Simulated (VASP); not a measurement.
# Zr3H in VASP: a series of runs

Runs on Zr3H. Level: PBE. Tasks: single point.

Program: VASP 6.6.1. These are calculated values, not measurements. Logs are shortened: lines on timing, memory, paths and dates and some standing lists are left out, and cuts for length are marked.

**1. The cell of the first run**

The cell holds a slab with vacuum, 4 atoms: a = 3.096 Å, b = 3.096 Å, c = 21.832 Å, α = 90.00°, β = 90.00°, γ = 109.47°.

**2. Single point, PBE**

INCAR

```
PREC     = Accurate       # precision mode
ENCUT    = 400            # plane-wave cutoff, eV
EDIFF    = 1E-6           # SCF threshold, eV
ISMEAR   = 0              # smearing method
SIGMA    = 0.1            # smearing width, eV
LREAL    = F              # projectors in reciprocal space
LASPH    = T              # aspherical terms in the spheres
NELM     = 120            # most SCF steps
ALGO     = Normal         # electronic algorithm
ISIF     = 2              # what is computed and relaxed
LWAVE    = F              # write WAVECAR
LCHARG   = F              # write CHGCAR
LDIPOL   = T            
IDIPOL   = 3            
DIPOL    = 0.5 0.5 0.357
GGA      = PE             # functional
NBANDS   = 26             # bands
GGA_COMPAT= F            
NELMDL   = -8
```

KPOINTS

```
regular mesh
0
Gamma
  9 9 1
```

POSCAR

```
Zr3H
1.0
    3.0956614539      0.0000000000      0.0000000000
   -1.0318871513      2.9186176084      0.0000000000
    0.0000000000      0.0000000000     21.8321902890
Zr H
3 1
Direct
    0.5000000000      0.5000000000      0.1832156988
    0.0000000000      0.0000000000      0.2941678493
    0.5000000000      0.5000000000      0.4045489789
    0.5000000000      0.5000000000      0.5469991847
```

Potentials or basis: VASP PAW PBE potentials, release 64 (Zr_sv, H).

Started as:

```bash
$ cat potpaw_PBE.64/Zr_sv/POTCAR potpaw_PBE.64/H/POTCAR > POTCAR
$ mpirun -np 1 vasp_std > vasp.out
```

OUTCAR:

```text
PREC = Accurate
   ENCUT = 400
   EDIFF = 1E-6
   ISMEAR = 0
   LREAL = F
   LASPH = T
   NELM = 120
   ISIF = 2
   GGA = PE
   NELMDL = -8

 ion  position               nearest neighbor table
   1  0.500  0.500  0.183-   2 3.01   2 3.01   2 3.50   2 3.50
   2  0.000  0.000  0.294-   3 3.00   3 3.00   1 3.01   1 3.01   3 3.49   3 3.49   1 3.50   1 3.50

   3  0.500  0.500  0.405-   2 3.00   2 3.00   2 3.49   2 3.49
   4  0.500  0.500  0.547-

  LATTYP: Found a base centered orthorhombic cell.
 ALAT       =     3.5745619474
 B/A-ratio  =     1.4142135624
 C/A-ratio  =     6.1076547588

  Lattice vectors:

 A1 = (   3.0956614539,   0.0000000000,   0.0000000000)
 A2 = (  -1.0318871513,   2.9186176084,   0.0000000000)
 A3 = (   0.0000000000,   0.0000000000,  21.8321902890)

Analysis of symmetry for initial positions (statically):
=====================================================================
 Subroutine PRICEL returns:
 Original cell was already a primitive cell.

 Routine SETGRP: Setting up the symmetry group for a
 base centered orthorhombic supercell.

 Subroutine GETGRP returns: Found  4 space group operations
 (whereof  4 operations were pure point group operations)
 out of a pool of  8 trial point group operations.

The static configuration has the point symmetry C_2v.

Analysis of symmetry for dynamics (positions and initial velocities):
=====================================================================
 Subroutine PRICEL returns:
 Original cell was already a primitive cell.

 Routine SETGRP: Setting up the symmetry group for a
 base centered orthorhombic supercell.

 Subroutine GETGRP returns: Found  4 space group operations
 (whereof  4 operations were pure point group operations)
 out of a pool of  8 trial point group operations.

The dynamic configuration has the point symmetry C_2v.

 Subroutine INISYM returns: Found  4 space group operations
 (whereof  4 operations are pure point group operations),
 and found     1 'primitive' translations

----------------------------------------------------------------------------------------

                                     Primitive cell

  volume of cell :     197.2550

  direct lattice vectors                    reciprocal lattice vectors
     3.095661454  0.000000000  0.000000000     0.323032739  0.114209320  0.000000000
    -1.031887151  2.918617608  0.000000000     0.000000000  0.342627961  0.000000000
     0.000000000  0.000000000 21.832190289     0.000000000  0.000000000  0.045803925

  length of vectors
     3.095661454  3.095661454 21.832190289     0.342627961  0.342627961  0.045803925

  position of ions in fractional coordinates (direct lattice)
     0.500000000  0.500000000  0.183215699
     0.000000000  0.000000000  0.294167849
     0.500000000  0.500000000  0.404548979
     0.500000000  0.500000000  0.546999185

  ion indices of the primitive-cell ions
   primitive index   ion index
                 1           1
                 2           2
                 3           3
                 4           4

----------------------------------------------------------------------------------------

 KPOINTS: regular mesh

Automatic generation of k-mesh.
 Grid dimensions read from file:
 generate k-points for:    9    9    1

 Generating k-lattice:

  Cartesian coordinates                     Fractional coordinates (reciprocal lattice)
     0.035892527  0.012689924  0.000000000     0.111111111  0.000000000  0.000000000
     0.000000000  0.038069773  0.000000000     0.000000000  0.111111111  0.000000000
     0.000000000  0.000000000  0.045803925     0.000000000  0.000000000  1.000000000

  Length of vectors
     0.038069773  0.038069773  0.045803925

  Shift w.r.t. Gamma in fractional coordinates (k-lattice)
     0.000000000  0.000000000  0.000000000

 Subroutine IBZKPT returns following result:
 ===========================================

 Found     25 irreducible k-points:

 Following reciprocal coordinates:
            Coordinates               Weight
  0.000000  0.000000  0.000000      1.000000
  0.111111  0.000000  0.000000      4.000000
  0.222222  0.000000  0.000000      4.000000
  0.333333  0.000000  0.000000      4.000000
  0.444444  0.000000  0.000000      4.000000
  0.111111  0.111111  0.000000      2.000000
[... 16 lines left out ...]
 -0.333333  0.333333  0.000000      2.000000
  0.444444  0.444444  0.000000      2.000000
   k-points           NKPTS =     25   k-points in BZ     NKDIM =     25   number of bands    NBANDS=     26
   number of dos      NEDOS =    301   number of ions     NIONS =      4
   total plane-waves  NPLWV =  57600
   dimension x,y,z NGX =    20 NGY =   20 NGZ =  144
   dimension x,y,z NGXF=    40 NGYF=   40 NGZF=  288
   ions per type =               3   1
   NGX,Y,Z   is equivalent  to a cutoff of  10.74, 10.74, 10.97 a.u.
   NGXF,Y,Z  is equivalent  to a cutoff of  21.48, 21.48, 21.93 a.u.
 SYSTEM =  unknown system
   PREC   = accura    normal or accurate (medium, high low for compatibility)
   ISTART =      0    job   : 0-new  1-cont  2-samecut
   ICHARG =      2    charge: 1-file 2-atom 10-const
   ISPIN  =      1    spin polarized calculation?
   LNONCOLLINEAR =      F non collinear calculations
   LSORBIT =      F    spin-orbit coupling
   LASPH  =      T    aspherical Exc in radial PAW
   ENCUT  =  400.0 eV  29.40 Ry    5.42 a.u.   5.05  5.05 35.60*2*pi/ulx,y,z
   NELM   =    120;   NELMIN=  2; NELMDL= -8     # of ELM steps
   EDIFF  = 0.1E-05   stopping-criterion for ELM
   LREAL  =      F    real-space projection
   EDIFFG = 0.1E-04   stopping-criterion for IOM
   NSW    =      0    number of steps for IOM
   IBRION =     -1    ionic relax: 0-MD 1-quasi-New 2-CG
   NFREE  =      0    steps in history (QN), initial steepest desc. (CG)
   ISIF   =      2    stress and relaxation
   ISYM   =      2    0-nonsym 1-usesym 2-fastsym
   POTIM  = 0.5000    time-step for ionic-motion
   TEBEG  =    0.0;   TEEND  =   0.0 temperature during run
   PSTRESS=    0.0 pullay stress
   NELECT =      37.0000    total number of electrons
   NUPDOWN=      -1.0000    fix difference up-down
   EMIN   =  10.00;   EMAX   =-10.00  energy-range for DOS
   EFERMI =   0.00;   METHOD = LEGACY
   ISMEAR =     0;   SIGMA  =   0.10  broadening in eV -4-tet -1-fermi 0-gaus
   EFERMI_NEDOS =   21; number of points for ismear=-14 and -15
   IALGO  =     38    algorithm
   IMIX   =      4    mixing-type and parameters
     AMIX     =   0.40;   BMIX     =  1.00
     AMIX_MAG =   1.60;   BMIX_MAG =  1.00
  volume/ion in A,a.u.               =      49.31       332.79
  Fermi-wavevector in a.u.,A,eV,Ry     =   0.937129  1.770917 11.948785  0.878211
  Thomas-Fermi vector in A             =   2.064209
   LORBIT       =      0    0 simple, 1 ext, 2 COOP (PROOUT), +10 PAW based schemes
   GGA     = PE    functional components
   LHFCALC =     F    Hartree Fock is set to
   AEXX    =    0.0000 exact exchange contribution
   IVDW    =     0    specifies the selected vdW correction
   LEPSILON=     F    determine dielectric tensor
   LRPA    =     F    only Hartree local field effects (RPA)
 non-spin polarized calculation
 Gauss-broadening in eV      SIGMA  =   0.10
  energy-cutoff  :      400.00
  volume of cell :      197.25
 maximum number of plane-waves:      3626
   NGX = 11   NGY = 11   NGZ = 71

 dipolmoment           0.000000      0.000000     -0.009125 electrons x Angstroem

 number of electron      37.0000001 magnetization

 dipolmoment           0.000000      0.000000      0.118581 electrons x Angstroem

 Free energy of the ion-electron system (eV)
  ---------------------------------------------------
  ext. energy  EPLUGINS =         0.00000000
  ---------------------------------------------------
  free energy    TOTEN  =       -24.96849169 eV

  energy without entropy =      -24.92801264  energy(sigma->0) =      -24.94825216

 E-fermi :  -0.1682     XC(G=0):  -5.1992

 val. band max:       -0.1865521889   @ k =  -0.2222   0.2222   0.0000
 cond. band min:      -0.1595895964   @ k =   0.1111   0.0000   0.0000
 fundamental gap:      0.0269625926
 Fermi energy:        -0.1681828326

 k-point     1 :       0.0000    0.0000    0.0000
  band No.  band energies     occupation
      1     -48.9756      2.00000
      2     -48.8173      2.00000
      3     -48.2782      2.00000
      4     -27.2508      2.00000
      5     -26.9969      2.00000
      6     -26.6835      2.00000
[... 18 lines left out ...]
     25       2.8641      0.00000
     26       2.9447      0.00000

 k-point     2 :       0.1111    0.0000    0.0000
  band No.  band energies     occupation
      1     -48.9656      2.00000
      2     -48.8073      2.00000
      3     -48.2697      2.00000
      4     -27.2273      2.00000
      5     -26.9994      2.00000
      6     -26.7368      2.00000
[... 18 lines left out ...]
     25       2.6955      0.00000
     26       3.1041      0.00000

 k-point     3 :       0.2222    0.0000    0.0000
  band No.  band energies     occupation
      1     -48.9404      2.00000
      2     -48.7818      2.00000
      3     -48.2483      2.00000
      4     -27.1748      2.00000
      5     -27.0239      2.00000
      6     -26.9057      2.00000
[... 18 lines left out ...]
     25       2.7411      0.00000
     26       3.0041      0.00000

 k-point     4 :       0.3333    0.0000    0.0000
  band No.  band energies     occupation
      1     -48.9116      2.00000
      2     -48.7525      2.00000
      3     -48.2238      2.00000
      4     -27.2098      2.00000
      5     -27.1310      2.00000
      6     -27.0272      2.00000
[... 18 lines left out ...]
     25       3.2476      0.00000
     26       3.3233      0.00000

 k-point     5 :       0.4444    0.0000    0.0000
  band No.  band energies     occupation
      1     -48.8926      2.00000
      2     -48.7332      2.00000
      3     -48.2078      2.00000
      4     -27.3485      2.00000
      5     -27.1878      2.00000
      6     -27.1537      2.00000
[... 18 lines left out ...]
     25       3.3106      0.00000
     26       3.4304      0.00000

 k-point     6 :       0.1111    0.1111    0.0000
  band No.  band energies     occupation
      1     -48.9530      2.00000
      2     -48.7944      2.00000
      3     -48.2603      2.00000
      4     -27.1904      2.00000
      5     -27.0175      2.00000
      6     -26.8055      2.00000
[... 427 lines left out ...]
 k-point    21 :       0.4444    0.3333    0.0000
  band No.  band energies     occupation
      1     -48.8487      2.00000
      2     -48.6893      2.00000
      3     -48.1592      2.00000
      4     -27.2626      2.00000
      5     -27.1349      2.00000
      6     -27.0588      2.00000
[... 18 lines left out ...]
     25       3.4248      0.00000
     26       3.5865      0.00000

 k-point    22 :      -0.4444    0.3333    0.0000
  band No.  band energies     occupation
      1     -48.8534      2.00000
      2     -48.6941      2.00000
      3     -48.1607      2.00000
      4     -27.2611      2.00000
      5     -27.1328      2.00000
      6     -27.0364      2.00000
[... 18 lines left out ...]
     25       3.1706      0.00000
     26       3.5303      0.00000

 k-point    23 :      -0.3333    0.3333    0.0000
  band No.  band energies     occupation
      1     -48.8708      2.00000
      2     -48.7117      2.00000
      3     -48.1765      2.00000
      4     -27.1532      2.00000
      5     -27.0697      2.00000
      6     -27.0167      2.00000
[... 18 lines left out ...]
     25       2.9045      0.00000
     26       2.9285      0.00000

 k-point    24 :       0.4444    0.4444    0.0000
  band No.  band energies     occupation
      1     -48.8378      2.00000
      2     -48.6785      2.00000
      3     -48.1455      2.00000
      4     -27.3291      2.00000
      5     -27.1983      2.00000
      6     -27.0576      2.00000
[... 18 lines left out ...]
     25       3.9304      0.00000
     26       4.1817      0.00000

 [... further k-points ...]

------------------------ aborting loop because EDIFF is reached ----------------------------------------

 vacuum level on the upper side and lower side of the slab       (xc-potential included)         0.944        -1.385

  FORCE on cell =-STRESS in cart. coord.  units (eV):
  Direction    XX          YY          ZZ          XY          YZ          ZX
  --------------------------------------------------------------------------------------
  -------------------------------------------------------------------------------------
  Total       -2.0928623     -1.5232230     -2.9113256      0.8055915      0.0000000      0.0000000
  in kB      -16.9989956    -12.3721766    -23.6468552      6.5433101      0.0000000      0.0000000
  external PRESSURE =     -17.6726758 kB  Pullay stress =       0.0000000 kB

 VOLUME and BASIS-vectors are now :
 -----------------------------------------------------------------------------
  energy-cutoff  :      400.00
  volume of cell :      197.25
      direct lattice vectors                 reciprocal lattice vectors
     3.095661454  0.000000000  0.000000000     0.323032739  0.114209320  0.000000000
    -1.031887151  2.918617608  0.000000000     0.000000000  0.342627961  0.000000000
     0.000000000  0.000000000 21.832190289     0.000000000  0.000000000  0.045803925

 POSITION                                       TOTAL-FORCE (eV/Angst)
 -----------------------------------------------------------------------------------
      1.03189      1.45931      4.00000        -0.000000      0.000000      0.036963
      0.00000      0.00000      6.42233         0.000000      0.000000     -0.233979
      1.03189      1.45931      8.83219         0.000000      0.000000      1.211566
      1.03189      1.45931     11.94219         0.000000      0.000000     -1.014550
 -----------------------------------------------------------------------------------
    total drift:                                0.000000      0.000000     -0.000075

  FREE ENERGIE OF THE ION-ELECTRON SYSTEM (eV)
  ---------------------------------------------------
  free  energy   TOTEN  =       -24.9684916858 eV

  energy  without entropy=      -24.9280126409  energy(sigma->0) =      -24.94825216

 vacuum level on the upper side and lower side of the slab         6.138         3.722
```

It took 2.6 min on 1 thread of Intel Xeon 8481C, shared host; peak memory 0.27 GiB.

Results:

```
Free energy            : -24.9685 eV
Largest force          : 1.212 eV/Å
Band gap on the k mesh : zero (an odd number of electrons rules out a gap without spin polarisation)
```

Forces in eV/Å, atoms in the order of the input:
```
Zr   0.000  0.000  0.037
Zr   0.000  0.000 -0.234
Zr   0.000  0.000  1.212
H    0.000  0.000 -1.015
```

**3. Single point, PBE**

INCAR

```
PREC = Accurate ; ENCUT = 400
EDIFF = 1E-6 ; ISMEAR = 0
SIGMA = 0.1 ; LREAL = F
LASPH = T ; NELM = 120
ALGO = Normal ; ISIF = 2
LWAVE = F ; LCHARG = T
LDIPOL = T ; IDIPOL = 3
DIPOL = 0.5 0.5 0.333 ; GGA = PE
LELF = T ; LVHAR = T
LVACPOTAV = T ; NBANDS = 26
GGA_COMPAT = F ; NELMDL = -8
```

KPOINTS is that of step 2.

POSCAR, as its differences from that of step 2:

```diff
@@ -11,2 +11,2 @@
     0.5000000000      0.5000000000      0.4045489789
-    0.5000000000      0.5000000000      0.5469991847
+    1.0000000000      1.0000000000      0.4503529036
```

Potentials or basis: VASP PAW PBE potentials, release 64 (Zr_sv, H).

Started as:

```bash
$ cat potpaw_PBE.64/Zr_sv/POTCAR potpaw_PBE.64/H/POTCAR > POTCAR
$ mpirun -np 1 vasp_std > vasp.out
```

It took 2.2 min on 1 thread of Intel Xeon 8481C, shared host; peak memory 0.26 GiB.

Results (log left out):

- Free energy: -27.8345 eV
- Largest force: 0.416 eV/Å
- Band gap on the k mesh: zero (an odd number of electrons rules out a gap without spin polarisation)

Forces in eV/Å, atoms in the order of the input:
```
Zr   0.000  0.000  0.076
Zr   0.000  0.000 -0.416
Zr   0.000  0.000  0.251
H    0.000  0.000  0.089
```

Levels at points of the mesh, in eV from the Fermi level:
| k point | band 15 | band 16 | band 17 | band 18 | band 19 | band 20 | band 21 | band 22 | band 23 | band 24 |
| --- | --- | --- | --- | --- | --- | --- | --- | --- | --- | --- |
| (0.00, 0.00, 0.00) | -3.06 | -1.02 | -0.62 | -0.07 | 0.01 | 0.96 | 1.13 | 1.29 | 1.41 | 2.49 |

**4. Single point, PBE**

INCAR

```
  PREC = Accurate
  ENCUT = 400
  EDIFF = 1E-6
  ISMEAR = 0
  SIGMA = 0.1
  LREAL = False
  LASPH = True
  NELM = 120
  ALGO = Normal
  ISIF = 2
  LWAVE = False
  LCHARG = False
  LDIPOL = True
  IDIPOL = 3
  DIPOL = 0.5 0.5 0.365
  GGA = PE
  NBANDS = 26
  GGA_COMPAT = False
  NELMDL = -8
```

KPOINTS is that of step 3.

POSCAR, as its differences from that of step 3:

```diff
@@ -11,2 +11,2 @@
     0.5000000000      0.5000000000      0.4045489789
-    1.0000000000      1.0000000000      0.4503529036
+    1.0000000000      1.0000000000      0.5790619320
```

Started as:

```bash
$ cat potpaw_PBE.64/Zr_sv/POTCAR potpaw_PBE.64/H/POTCAR > POTCAR
$ mpirun -np 1 vasp_std > vasp.out
```

It used 180 s of CPU time on 1 thread of Intel Xeon 8481C, on a shared host.

Results (log left out):

```
Free energy            : -24.4900 eV
Largest force          : 0.546 eV/Å
Band gap on the k mesh : zero (an odd number of electrons rules out a gap without spin polarisation)
```

Forces on the atoms (eV/Å):
```
Zr   0.000  0.000  0.053
Zr   0.000  0.000 -0.132
Zr   0.000  0.000  0.546
H    0.000  0.000 -0.467
```

Levels at points of the mesh, in eV from the Fermi level:
| k point | band 16 | band 17 | band 18 | band 19 | band 20 | band 21 |
| --- | --- | --- | --- | --- | --- | --- |
| (0.00, 0.00, 0.00) | -1.70 | -0.61 | -0.07 | 0.03 | 0.71 | 0.98 |

**5. Summary**

| cell | gap on the mesh (eV) | largest force (eV/Å) |
| --- | --- | --- |
| as given, atomic positions A | none | 1.21 |
| as given, atomic positions B | none | 0.42 |
| as given, atomic positions C | none | 0.55 |

Alike in all rows: task single point; level PBE; potentials or basis VASP PAW PBE potentials, release 64 (Zr_sv, H); no spin polarisation; k mesh 9 × 9 × 1; cutoff (eV) 400; smearing gaussian 0.1 eV.

Total energies depend on the potentials used, so only differences within one code and one set of settings carry meaning.

The gap in the log of VASP goes by the Fermi energy; the results here count the filled bands.